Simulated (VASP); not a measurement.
# TlAt (Pm-3m) in VASP: further runs

Runs on TlAt. Level: PBE. Tasks: single point.

Everything below comes from runs of VASP 6.6.1. Logs are shortened: lines on timing, memory, paths and dates and some standing lists are left out, and cuts for length are marked.

### 1 The cell of the first run

The structure is cubic, space group Pm-3m (No. 221). The conventional cell has a = 4.886 Å, b = 4.886 Å, c = 4.886 Å, α = 90.00°, β = 90.00°, γ = 90.00°. Tl (site symmetry m-3m) has 8 At at 4.23 Å and 6 Tl at 4.89 Å within 5.6 Å. Within 5.6 Å of At (site symmetry m-3m) lie 8 Tl at 4.23 Å and 6 At at 4.89 Å.

### 2 Single point, PBE

The input, INCAR:

```
SYSTEM = TlAt
ALGO = Fast ; EDIFF = 1E-6
ENCUT = 520 ; GGA = PE
ISIF = 2 ; ISMEAR = 0
LASPH = .TRUE. ; LCHARG = .FALSE.
LREAL = .FALSE. ; LWAVE = .FALSE.
NBANDS = 17 ; NELM = 80
PREC = Accurate ; SIGMA = 0.05
```

The input, KPOINTS:

```
k-points
0
G
  4 4 4
  0 0 0
```

The input, POSCAR:

```
TlAt
1.0
    4.8860339230      0.0000000000      0.0000000000
    0.0000000000      4.8860339230      0.0000000000
    0.0000000000      0.0000000000      4.8860339230
Tl At
1 1
Direct
    0.0000000000      0.0000000000      0.0000000000
    0.5000000000      0.5000000000      0.5000000000
```

Potentials or basis: VASP PAW PBE potentials, release 64 (Tl_d, At).

The run is started by

```sh
$ cat potpaw_PBE.64/Tl_d/POTCAR potpaw_PBE.64/At/POTCAR > POTCAR
$ mpirun -np 1 vasp_std > vasp.out
```

OUTCAR:

```text
SYSTEM = TlAt
   EDIFF = 1E-6
   ENCUT = 520
   GGA = PE
   ISIF = 2
   ISMEAR = 0
   LASPH = .TRUE.
   LREAL = .FALSE.
   NELM = 80
   PREC = Accurate

 ion  position               nearest neighbor table
   1  0.000  0.000  0.000-
   2  0.500  0.500  0.500-

  LATTYP: Found a simple cubic cell.
 ALAT       =     4.8860339230

  Lattice vectors:

 A1 = (   4.8860339230,   0.0000000000,   0.0000000000)
 A2 = (   0.0000000000,   4.8860339230,   0.0000000000)
 A3 = (   0.0000000000,   0.0000000000,   4.8860339230)

Analysis of symmetry for initial positions (statically):
=====================================================================
 Subroutine PRICEL returns:
 Original cell was already a primitive cell.

 Routine SETGRP: Setting up the symmetry group for a
 simple cubic supercell.

 Subroutine GETGRP returns: Found 48 space group operations
 (whereof 48 operations were pure point group operations)
 out of a pool of 48 trial point group operations.

The static configuration has the point symmetry O_h .

Analysis of symmetry for dynamics (positions and initial velocities):
=====================================================================
 Subroutine PRICEL returns:
 Original cell was already a primitive cell.

 Routine SETGRP: Setting up the symmetry group for a
 simple cubic supercell.

 Subroutine GETGRP returns: Found 48 space group operations
 (whereof 48 operations were pure point group operations)
 out of a pool of 48 trial point group operations.

The dynamic configuration has the point symmetry O_h .

 Subroutine INISYM returns: Found 48 space group operations
 (whereof 48 operations are pure point group operations),
 and found     1 'primitive' translations

----------------------------------------------------------------------------------------

                                     Primitive cell

  volume of cell :     116.6459

  direct lattice vectors                    reciprocal lattice vectors
     4.886033923  0.000000000  0.000000000     0.204664973  0.000000000  0.000000000
     0.000000000  4.886033923  0.000000000     0.000000000  0.204664973  0.000000000
     0.000000000  0.000000000  4.886033923     0.000000000  0.000000000  0.204664973

  length of vectors
[... 63 lines left out ...]
   LSORBIT =      F    spin-orbit coupling
   LASPH  =      T    aspherical Exc in radial PAW
   ENCUT  =  520.0 eV  38.22 Ry    6.18 a.u.   9.08  9.08  9.08*2*pi/ulx,y,z
   NELM   =     80;   NELMIN=  2; NELMDL= -5     # of ELM steps
   EDIFF  = 0.1E-05   stopping-criterion for ELM
   LREAL  =      F    real-space projection
   EDIFFG = 0.1E-04   stopping-criterion for IOM
   NSW    =      0    number of steps for IOM
   IBRION =     -1    ionic relax: 0-MD 1-quasi-New 2-CG
   NFREE  =      0    steps in history (QN), initial steepest desc. (CG)
   ISIF   =      2    stress and relaxation
   ISYM   =      2    0-nonsym 1-usesym 2-fastsym
   POTIM  = 0.5000    time-step for ionic-motion
   TEBEG  =    0.0;   TEEND  =   0.0 temperature during run
   PSTRESS=    0.0 pullay stress
   NELECT =      20.0000    total number of electrons
   NUPDOWN=      -1.0000    fix difference up-down
   EMIN   =  10.00;   EMAX   =-10.00  energy-range for DOS
   EFERMI =   0.00;   METHOD = LEGACY
   ISMEAR =     0;   SIGMA  =   0.05  broadening in eV -4-tet -1-fermi 0-gaus
   EFERMI_NEDOS =   21; number of points for ismear=-14 and -15
   IALGO  =     68    algorithm
   IMIX   =      4    mixing-type and parameters
     AMIX     =   0.40;   BMIX     =  1.00
     AMIX_MAG =   1.60;   BMIX_MAG =  1.00
  volume/ion in A,a.u.               =      58.32       393.58
  Fermi-wavevector in a.u.,A,eV,Ry     =   0.909484  1.718675 11.254208  0.827161
  Thomas-Fermi vector in A             =   2.033534
   LORBIT       =      0    0 simple, 1 ext, 2 COOP (PROOUT), +10 PAW based schemes
   GGA     = PE    functional components
   LHFCALC =     F    Hartree Fock is set to
   AEXX    =    0.0000 exact exchange contribution
   IVDW    =     0    specifies the selected vdW correction
   LEPSILON=     F    determine dielectric tensor
   LRPA    =     F    only Hartree local field effects (RPA)
 non-spin polarized calculation
 RMM-DIIS sequential band-by-band and
 Gauss-broadening in eV      SIGMA  =   0.05
  energy-cutoff  :      520.00
  volume of cell :      116.65
 maximum number of plane-waves:      3178
   NGX = 19   NGY = 19   NGZ = 19

 number of electron      19.9999994 magnetization

 Free energy of the ion-electron system (eV)
  ---------------------------------------------------
  ext. energy  EPLUGINS =         0.00000000
  ---------------------------------------------------
  free energy    TOTEN  =        -4.41047915 eV

  energy without entropy =       -4.41047915  energy(sigma->0) =       -4.41047915

 E-fermi :   0.8295     XC(G=0):  -7.1087

 val. band max:        0.5559459928   @ k =   0.5000   0.5000   0.0000
 cond. band min:       2.0908500155   @ k =   0.5000   0.0000   0.0000
 fundamental gap:      1.5349040227
 Fermi energy:         0.8294738756

 k-point     1 :       0.0000    0.0000    0.0000
  band No.  band energies     occupation
      1     -12.3705      2.00000
      2     -10.3714      2.00000
      3     -10.3714      2.00000
      4     -10.3450      2.00000
      5     -10.3450      2.00000
      6     -10.3450      2.00000
[... 177 lines left out ...]
      4     -10.3572      2.00000
      5     -10.3429      2.00000
      6     -10.3429      2.00000
[... 9 lines left out ...]
     16      10.3296      0.00000
     17      11.8839      0.00000

------------------------ aborting loop because EDIFF is reached ----------------------------------------

  FORCE on cell =-STRESS in cart. coord.  units (eV):
  Direction    XX          YY          ZZ          XY          YZ          ZX
  --------------------------------------------------------------------------------------
  -------------------------------------------------------------------------------------
  Total       -1.6399533     -1.6399533     -1.6399533     -0.0000000     -0.0000000      0.0000000
  in kB      -22.5254059    -22.5254059    -22.5254059     -0.0000000     -0.0000000      0.0000000
  external PRESSURE =     -22.5254059 kB  Pullay stress =       0.0000000 kB

 VOLUME and BASIS-vectors are now :
 -----------------------------------------------------------------------------
  energy-cutoff  :      520.00
  volume of cell :      116.65
      direct lattice vectors                 reciprocal lattice vectors
     4.886033923  0.000000000  0.000000000     0.204664973  0.000000000  0.000000000
     0.000000000  4.886033923  0.000000000     0.000000000  0.204664973  0.000000000
     0.000000000  0.000000000  4.886033923     0.000000000  0.000000000  0.204664973

 POSITION                                       TOTAL-FORCE (eV/Angst)
 -----------------------------------------------------------------------------------
      0.00000      0.00000      0.00000         0.000000      0.000000      0.000000
      2.44302      2.44302      2.44302         0.000000      0.000000      0.000000
 -----------------------------------------------------------------------------------
    total drift:                                0.000000      0.000000      0.000000

  FREE ENERGIE OF THE ION-ELECTRON SYSTEM (eV)
  ---------------------------------------------------
  free  energy   TOTEN  =        -4.4104791524 eV

  energy  without entropy=       -4.4104791524  energy(sigma->0) =       -4.41047915
```

stdout:

```text
POSCAR found type information on POSCAR TlAt
 POSCAR found :  2 types and       2 ions
 scaLAPACK will be used
 LDA part: xc-table for (Slater+PW92), standard interpolation
 POSCAR, INCAR and KPOINTS ok, starting setup
 FFT: planning ... GRIDC
 FFT: planning ... GRID_SOFT
 FFT: planning ... GRID
 WAVECAR not read
 entering main loop
```

It took 8 s on 1 thread of Intel Xeon 6975P-C (Granite Rapids), shared host; peak memory 0.2 GiB.

What came out:

```yaml
Free_energy: -4.4105 eV
Pressure: -2.3 GPa
Band_gap_on_the_k_mesh: 1.53 eV (least direct gap 1.64 eV)
```

Levels at points of the mesh, in eV from the valence-band top:
```
           k point  band 6  band 7  band 8  band 9  band 10  band 11  band 12  band 13  band 14  band 15
(0.00, 0.00, 0.00)  -10.90   -5.02   -0.40   -0.40    -0.40     4.40     4.40     4.40     5.75     5.75
(0.50, 0.00, 0.00)  -10.90   -5.06   -0.53   -0.11    -0.11     1.54     3.72     3.72     6.79     7.67
(0.50, 0.50, 0.00)  -10.90   -4.69   -1.42   -1.42     0.00     3.48     3.48     4.23     5.80     6.81
(0.50, 0.50, 0.50)  -10.90   -4.47   -0.89   -0.89    -0.89     1.93     1.93     1.93     9.77     9.77
```

Caveat: spin-orbit coupling is left out, which moves the levels of the heavy elements. A k mesh can miss the band edges.

### 3 Single point, PBE (42.24 Å³/atom)

This run uses another cell than the first one, of 42.24 Å³/atom.

The input, INCAR:

```
  PREC = Accurate
  ENCUT = 520
  EDIFF = 1E-6
  ISMEAR = 0
  SIGMA = 0.05
  LREAL = F
  LASPH = T
  NELM = 60
  ALGO = Normal
  ISIF = 2
  LWAVE = F
  LCHARG = F
  GGA = PE
  NBANDS = 17
```

The input, KPOINTS:

```
regular mesh
0
Gamma
  4 4 4
```

The input, POSCAR:

```
TlAt
1.0
    4.3877238537      0.0000000000      0.0000000000
    0.0000000000      4.3877238537      0.0000000000
    0.0000000000      0.0000000000      4.3877238537
Tl At
1 1
Direct
    0.0000000000      0.0000000000      0.0000000000
    0.5000000000      0.5000000000      0.5000000000
```

Potentials or basis: VASP PAW PBE potentials, release 64 (Tl_d, At).

The run is started by

```sh
$ cat potpaw_PBE.64/Tl_d/POTCAR potpaw_PBE.64/At/POTCAR > POTCAR
$ mpirun -np 1 vasp_std > vasp.out
```

Wall time 6.1 s (1 thread of Intel Xeon 6975P-C (Granite Rapids), shared host); peak memory 0.2 GiB.

Results (log left out):

| Quantity | Value |
| --- | --- |
| Free energy | -4.7317 eV |
| Pressure | -0.2 GPa |
| Band gap on the k mesh | 1.42 eV (least direct gap 1.59 eV) |

Levels at points of the mesh, in eV from the valence-band top:
```
           k point  band 7  band 8  band 9  band 10  band 11  band 12  band 13  band 14
(0.00, 0.00, 0.00)   -4.91   -0.76   -0.76    -0.76     5.63     5.63     5.80     5.80
(0.50, 0.00, 0.00)   -5.47   -0.26   -0.17    -0.17     1.42     4.29     4.29     6.66
(0.50, 0.50, 0.00)   -4.41   -2.48   -2.48     0.00     4.42     4.42     5.26     6.24
(0.50, 0.50, 0.50)   -3.86   -1.54   -1.54    -1.54     1.58     1.58     1.58    12.04
```

Caveat: spin-orbit coupling is left out, which moves the levels of the heavy elements. A k mesh can miss the band edges.
